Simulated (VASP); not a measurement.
# Hf2H (R-3m) in VASP: relaxation of cell and atoms with PBE

Aim: the relaxation of cell and atoms of Hf2H with PBE.

Everything below comes from runs of VASP 6.6.1. Logs are shortened: lines on timing, memory, paths and dates and some standing lists are left out, and cuts for length are marked.

## Step 1: The cell of the first run

The structure is trigonal, space group R-3m (No. 166). Conventional cell: a = 4.942 Å, b = 4.942 Å, c = 6.907 Å, α = 90.00°, β = 90.00°, γ = 120.00°. Hf (site symmetry 3m) has 1 H at 1.87 Å within 2.5 Å. H (site symmetry -3m) has 2 Hf at 1.87 Å within 2.5 Å.

The cell was generated, and may not be a known phase.

## Step 2: Relaxation of cell and atoms, PBE

Contents of INCAR:

```
  ALGO = Normal
  EDIFF = 1E-6
  EDIFFG = -0.01
  ENCUT = 600
  GGA = PE
  IBRION = 2
  ISIF = 3
  ISMEAR = 0
  LASPH = True
  LCHARG = False
  LREAL = False
  LWAVE = False
  NELM = 100
  NSW = 100
  PREC = Accurate
  SIGMA = 0.1
```

Contents of KPOINTS:

```
k-points
0
Gamma
  12 12 12
```

Contents of POSCAR:

```
Hf2H
1.0
    2.4710965983      1.4266882862      2.3024658425
   -2.4710965983      1.4266882862      2.3024658425
    0.0000000000     -2.8533765724      2.3024658425
Hf H
2 1
Direct
    0.7704916604      0.7704916604      0.7704916604
    0.2295083396      0.2295083396      0.2295083396
    0.5000000000      0.5000000000      0.5000000000
```

Potentials or basis: VASP PAW PBE potentials, release 64 (Hf_pv, H).

Launch:

```bash
$ cat potpaw_PBE.64/Hf_pv/POTCAR potpaw_PBE.64/H/POTCAR > POTCAR
$ mpirun -np 1 vasp_std > vasp.out
```

OUTCAR:

```text
EDIFF = 1E-6
   EDIFFG = -0.01
   ENCUT = 600
   GGA = PE
   IBRION = 2
   ISIF = 3
   ISMEAR = 0
   LASPH = True
   LREAL = False
   NELM = 100
   NSW = 100
   PREC = Accurate

 ion  position               nearest neighbor table
   1  0.770  0.770  0.770-   3 1.87   2 2.98   2 2.98   2 2.98   2 3.17   2 3.19   2 3.19   2 3.19
                             2 3.74
   2  0.230  0.230  0.230-   3 1.87   1 2.98   1 2.98   1 2.98   1 3.17   1 3.19   1 3.19   1 3.19
                             1 3.74
   3  0.500  0.500  0.500-   1 1.87   2 1.87

  LATTYP: Found a trigonal (rhomboedric) cell.
 ALAT       =     3.6664842588
 COS(alpha) =     0.0915316705

  Lattice vectors:

 A1 = (   2.4710965983,   1.4266882862,   2.3024658425)
 A2 = (  -2.4710965983,   1.4266882862,   2.3024658425)
 A3 = (   0.0000000000,  -2.8533765724,   2.3024658425)

Analysis of symmetry for initial positions (statically):
=====================================================================
 Subroutine PRICEL returns:
 Original cell was already a primitive cell.

 Routine SETGRP: Setting up the symmetry group for a
 trigonal (rhombohedral) supercell.

 Subroutine GETGRP returns: Found 12 space group operations
 (whereof 12 operations were pure point group operations)
 out of a pool of 12 trial point group operations.

The static configuration has the point symmetry D_3d.

Analysis of symmetry for dynamics (positions and initial velocities):
=====================================================================
 Subroutine PRICEL returns:
 Original cell was already a primitive cell.

 Routine SETGRP: Setting up the symmetry group for a
 trigonal (rhombohedral) supercell.

 Subroutine GETGRP returns: Found 12 space group operations
 (whereof 12 operations were pure point group operations)
 out of a pool of 12 trial point group operations.

The dynamic configuration has the point symmetry D_3d.

 Subroutine INISYM returns: Found 12 space group operations
 (whereof 12 operations are pure point group operations),
 and found     1 'primitive' translations

----------------------------------------------------------------------------------------

                                     Primitive cell

  volume of cell :      48.7038

  direct lattice vectors                    reciprocal lattice vectors
     2.471096598  1.426688286  2.302465843     0.202339318  0.116820660  0.144772325
    -2.471096598  1.426688286  2.302465843    -0.202339318  0.116820660  0.144772325
     0.000000000 -2.853376572  2.302465843     0.000000000 -0.233641319  0.144772325

  length of vectors
     3.666484259  3.666484259  3.666484259     0.274858677  0.274858677  0.274858677

  position of ions in fractional coordinates (direct lattice)
     0.770491660  0.770491660  0.770491660
     0.229508340  0.229508340  0.229508340
     0.500000000  0.500000000  0.500000000

  ion indices of the primitive-cell ions
   primitive index   ion index
                 1           1
                 2           2
                 3           3

----------------------------------------------------------------------------------------

 KPOINTS: k-points

Automatic generation of k-mesh.
 Grid dimensions read from file:
 generate k-points for:   12   12   12

 Generating k-lattice:

  Cartesian coordinates                     Fractional coordinates (reciprocal lattice)
     0.016861610  0.009735055  0.012064360     0.083333333  0.000000000 -0.000000000
    -0.016861610  0.009735055  0.012064360     0.000000000  0.083333333 -0.000000000
     0.000000000 -0.019470110  0.012064360    -0.000000000 -0.000000000  0.083333333

  Length of vectors
     0.022904890  0.022904890  0.022904890

  Shift w.r.t. Gamma in fractional coordinates (k-lattice)
     0.000000000  0.000000000  0.000000000

 Subroutine IBZKPT returns following result:
 ===========================================

 Found    189 irreducible k-points:

 Following reciprocal coordinates:
            Coordinates               Weight
  0.000000  0.000000  0.000000      1.000000
  0.083333  0.000000  0.000000      6.000000
  0.166667  0.000000  0.000000      6.000000
  0.250000  0.000000  0.000000      6.000000
  0.333333  0.000000  0.000000      6.000000
  0.416667  0.000000  0.000000      6.000000
[... 16 lines left out ...]
  0.500000  0.166667  0.000000     12.000000
 -0.416667  0.166667 -0.000000     12.000000
 [... further k-points ...]
   k-points           NKPTS =    189   k-points in BZ     NKDIM =    189   number of bands    NBANDS=     14
   number of dos      NEDOS =    301   number of ions     NIONS =      3
   total plane-waves  NPLWV =  27000
   dimension x,y,z NGX =    30 NGY =   30 NGZ =   30
   dimension x,y,z NGXF=    60 NGYF=   60 NGZF=   60
   ions per type =               2   1
   NGX,Y,Z   is equivalent  to a cutoff of  13.60, 13.60, 13.60 a.u.
   NGXF,Y,Z  is equivalent  to a cutoff of  27.21, 27.21, 27.21 a.u.
 SYSTEM =  unknown system
   PREC   = accura    normal or accurate (medium, high low for compatibility)
   ISTART =      0    job   : 0-new  1-cont  2-samecut
   ICHARG =      2    charge: 1-file 2-atom 10-const
   ISPIN  =      1    spin polarized calculation?
   LNONCOLLINEAR =      F non collinear calculations
   LSORBIT =      F    spin-orbit coupling
   LASPH  =      T    aspherical Exc in radial PAW
   ENCUT  =  600.0 eV  44.10 Ry    6.64 a.u.   7.32  7.32  7.32*2*pi/ulx,y,z
   NELM   =    100;   NELMIN=  2; NELMDL= -5     # of ELM steps
   EDIFF  = 0.1E-05   stopping-criterion for ELM
   LREAL  =      F    real-space projection
   EDIFFG = -.1E-01   stopping-criterion for IOM
   NSW    =    100    number of steps for IOM
   IBRION =      2    ionic relax: 0-MD 1-quasi-New 2-CG
   NFREE  =      1    steps in history (QN), initial steepest desc. (CG)
   ISIF   =      3    stress and relaxation
   ISYM   =      2    0-nonsym 1-usesym 2-fastsym
   POTIM  = 0.5000    time-step for ionic-motion
   TEBEG  =    0.0;   TEEND  =   0.0 temperature during run
   PSTRESS=    0.0 pullay stress
   NELECT =      21.0000    total number of electrons
   NUPDOWN=      -1.0000    fix difference up-down
   EMIN   =  10.00;   EMAX   =-10.00  energy-range for DOS
   EFERMI =   0.00;   METHOD = LEGACY
   ISMEAR =     0;   SIGMA  =   0.10  broadening in eV -4-tet -1-fermi 0-gaus
   EFERMI_NEDOS =   21; number of points for ismear=-14 and -15
   IALGO  =     38    algorithm
   IMIX   =      4    mixing-type and parameters
     AMIX     =   0.40;   BMIX     =  1.00
     AMIX_MAG =   1.60;   BMIX_MAG =  1.00
  volume/ion in A,a.u.               =      16.23       109.56
  Fermi-wavevector in a.u.,A,eV,Ry     =   1.236783  2.337181 20.811909  1.529632
  Thomas-Fermi vector in A             =   2.371377
   LORBIT       =      0    0 simple, 1 ext, 2 COOP (PROOUT), +10 PAW based schemes
   GGA     = PE    functional components
   LHFCALC =     F    Hartree Fock is set to
   AEXX    =    0.0000 exact exchange contribution
   IVDW    =     0    specifies the selected vdW correction
   LEPSILON=     F    determine dielectric tensor
   LRPA    =     F    only Hartree local field effects (RPA)
 conjugate gradient relaxation of ions
 non-spin polarized calculation
 Gauss-broadening in eV      SIGMA  =   0.10
  energy-cutoff  :      600.00
  volume of cell :       48.70
 maximum number of plane-waves:      1639
 NGX is ok and might be reduce to    30

--------------------------------------- Ionic step        1  -------------------------------------------

 number of electron      21.0000000 magnetization

 Free energy of the ion-electron system (eV)
  ---------------------------------------------------
  ext. energy  EPLUGINS =         0.00000000
  ---------------------------------------------------
  free energy    TOTEN  =       -22.53516358 eV

  energy without entropy =      -22.51981536  energy(sigma->0) =      -22.52748947

------------------------ aborting loop because EDIFF is reached ----------------------------------------

  FORCE on cell =-STRESS in cart. coord.  units (eV):
  Direction    XX          YY          ZZ          XY          YZ          ZX
  --------------------------------------------------------------------------------------
  -------------------------------------------------------------------------------------
  Total        0.0832473      0.0832473     -0.2705665      0.0000000      0.0000000     -0.0000000
  in kB        2.7385283      2.7385283     -8.9006421      0.0000000      0.0000000     -0.0000000
  external PRESSURE =      -1.1411952 kB  Pullay stress =       0.0000000 kB
[... 92 lines left out ...]
  FREE ENERGIE OF THE ION-ELECTRON SYSTEM (eV)
  ---------------------------------------------------
  free  energy   TOTEN  =       -22.5360801939 eV

  energy  without entropy=      -22.5205236576  energy(sigma->0) =      -22.52830193

[... ionic steps 4 to 7 ...]

--------------------------------------- Ionic step        8  -------------------------------------------

 number of electron      21.0000001 magnetization

------------------------ aborting loop because EDIFF is reached ----------------------------------------
[... 69 lines left out ...]
--------------------------------------- Ionic step       10  -------------------------------------------

 number of electron      21.0000001 magnetization

 Free energy of the ion-electron system (eV)
  ---------------------------------------------------
  ext. energy  EPLUGINS =         0.00000000
  ---------------------------------------------------
  free energy    TOTEN  =       -22.53635644 eV

  energy without entropy =      -22.52064699  energy(sigma->0) =      -22.52850171

 E-fermi :   4.1201     XC(G=0): -11.1100

 val. band max:        4.1156884910   @ k =   0.4167   0.0833   0.0833
 cond. band min:       4.1211405029   @ k =   0.4167   0.2500   0.2500
 fundamental gap:      0.0054520119
 Fermi energy:         4.1201454830

 k-point     1 :       0.0000    0.0000    0.0000
  band No.  band energies     occupation
      1     -26.3739      2.00000
      2     -26.3739      2.00000
      3     -26.1365      2.00000
      4     -25.8053      2.00000
      5     -25.7935      2.00000
      6     -25.7935      2.00000
      7      -3.8335      2.00000
      8       1.9052      2.00000
      9       1.9052      2.00000
     10       3.5354      2.00000
     11       5.1664      0.00000
     12       5.1664      0.00000
     13       7.8977      0.00000
     14       8.0757      0.00000
[... 377 lines left out ...]
      1     -26.3553      2.00000
      2     -26.2433      2.00000
      3     -26.1064      2.00000
      4     -26.0097      2.00000
      5     -25.9341      2.00000
      6     -25.8492      2.00000
      7      -1.7741      2.00000
      8       1.2038      2.00000
      9       3.0519      2.00000
     10       3.7976      1.99999
     11       4.6235      0.00000
     12       5.5033      0.00000
     13       6.0547      0.00000
     14       6.5068      0.00000

 [... further k-points ...]

------------------------ aborting loop because EDIFF is reached ----------------------------------------

  FORCE on cell =-STRESS in cart. coord.  units (eV):
  Direction    XX          YY          ZZ          XY          YZ          ZX
  --------------------------------------------------------------------------------------
  -------------------------------------------------------------------------------------
  Total        0.0032453      0.0032453     -0.0114875      0.0000000      0.0000000      0.0000000
  in kB        0.1065290      0.1065290     -0.3770847      0.0000000      0.0000000      0.0000000
  external PRESSURE =      -0.0546755 kB  Pullay stress =       0.0000000 kB
[... 18 lines left out ...]
  FREE ENERGIE OF THE ION-ELECTRON SYSTEM (eV)
  ---------------------------------------------------
  free  energy   TOTEN  =       -22.5363564351 eV

  energy  without entropy=      -22.5206469884  energy(sigma->0) =      -22.52850171

 reached required accuracy - stopping structural energy minimisation
```

Run time: 3.8 min. Hardware: 1 thread of Intel Xeon 6975P-C (Granite Rapids), shared host; peak memory 0.3 GiB.

Results:

```
Free energy                           : -22.5364 eV
Relaxed volume                        : 16.27 Å³/atom
Relaxed cell                          : a = 3.667 Å, b = 3.667 Å, c = 3.667 Å, α = 85.14°, β = 85.14°, γ = 85.14°
Space group after relaxing (to 0.1 Å) : R-3m (No. 166)
Energy gained by relaxing             : 0.4 meV/atom
Ionic steps                           : 10
Pressure after relaxing               : 0.0 GPa
Band gap on the k mesh                : zero (an odd number of electrons rules out a gap without spin polarisation)
```

Step by step:
| step | energy change (eV) | largest force (eV/Å) | pressure (GPa) | volume (Å³) |
| --- | --- | --- | --- | --- |
| 1 | 0.0000 | 0.0375 | -0.11 | 48.70 |
| 2 | -0.0009 | 0.0027 | 0.27 | 48.62 |
| 3 | -0.0009 | 0.0113 | 0.35 | 48.60 |
| 4 | -0.0012 | 0.0102 | -0.02 | 48.83 |
| 5 | -0.0012 | 0.0103 | -0.01 | 48.81 |
| 6 | -0.0012 | 0.0104 | -0.02 | 48.81 |
| 7 | -0.0011 | 0.0107 | 0.17 | 48.71 |
| 8 | -0.0012 | 0.0104 | 0.03 | 48.79 |
| 9 | -0.0012 | 0.0102 | 0.04 | 48.80 |
| 10 | -0.0012 | 0.0012 | -0.01 | 48.81 |

Final structure:
```xyz
3
Lattice="2.4808 1.4323 2.2895 -2.4808 1.4323 2.2895 0.0000 -2.8645 2.2895" Properties=species:S:1:pos:R:3 pbc="T T T"
Hf    0.0000    0.0000    5.2902
Hf    0.0000    0.0000    1.5782
H     0.0000    0.0000    3.4342
```

Caveat: spin-orbit coupling is left out, which moves the levels of the heavy elements.
